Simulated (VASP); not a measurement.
Here is a VASP 6.6.1 calculation.

Contents of INCAR:

```
SYSTEM = Ga2O3
PREC = Accurate
ENCUT = 520
EDIFF = 1E-6
ISMEAR = -1
SIGMA = 0.02
LREAL = .False.
LASPH = .True.
NELM = 60
ALGO = Normal
ISIF = 2
LWAVE = .False.
LCHARG = .False.
GGA = PE
NBANDS = 55
```

File KPOINTS:

```
regular mesh
0
Gamma
  6 6 6
  0 0 0
```

Contents of POSCAR:

```
Ga2O3
1.0
    2.5171823415      1.4532959025      4.5254504599
   -2.5171823415      1.4532959025      4.5254504599
    0.0000000000     -2.9065918049      4.5254504599
Ga O
4 6
Direct
    0.8554260894      0.8554260894      0.8554260894
    0.3554260894      0.3554260894      0.3554260894
    0.1445739106      0.1445739106      0.1445739106
    0.6445739106      0.6445739106      0.6445739106
    0.4463666996      0.0536333004      0.7500000000
    0.0536333004      0.7500000000      0.4463666996
    0.5536333004      0.9463666996      0.2500000000
    0.2500000000      0.5536333004      0.9463666996
    0.9463666996      0.2500000000      0.5536333004
    0.7500000000      0.4463666996      0.0536333004
```

Potentials or basis: VASP PAW PBE potentials, release 64 (Ga_d, O).

Command:

```sh
$ cat potpaw_PBE.64/Ga_d/POTCAR potpaw_PBE.64/O/POTCAR > POTCAR
$ mpirun -np 1 vasp_std > vasp.out
```

Question: What does it give for the largest force?

Answer: 0.061 eV/Å.

Question: Predict the pressure.

Answer: 3.6 GPa.

Question: What does it give for the band gap on the k mesh?

Answer: 2.53 eV (least direct gap 2.77 eV).

Stress tensor (GPa, compression positive):
```
3.81 0.00 0.00
0.00 3.81 0.00
0.00 0.00 3.33
```

Caveat: the cell differs from its parent crystal (strain +1.0%); the cell stands under pressure. A k mesh can miss the band edges.

Time and hardware: the PBE single point behind this (10 atoms in its input) took 5.2 min of wall time on one MPI rank of Intel Xeon Platinum 8259CL (Skylake/Cascade Lake). The host was shared with other jobs, which can slow a run.
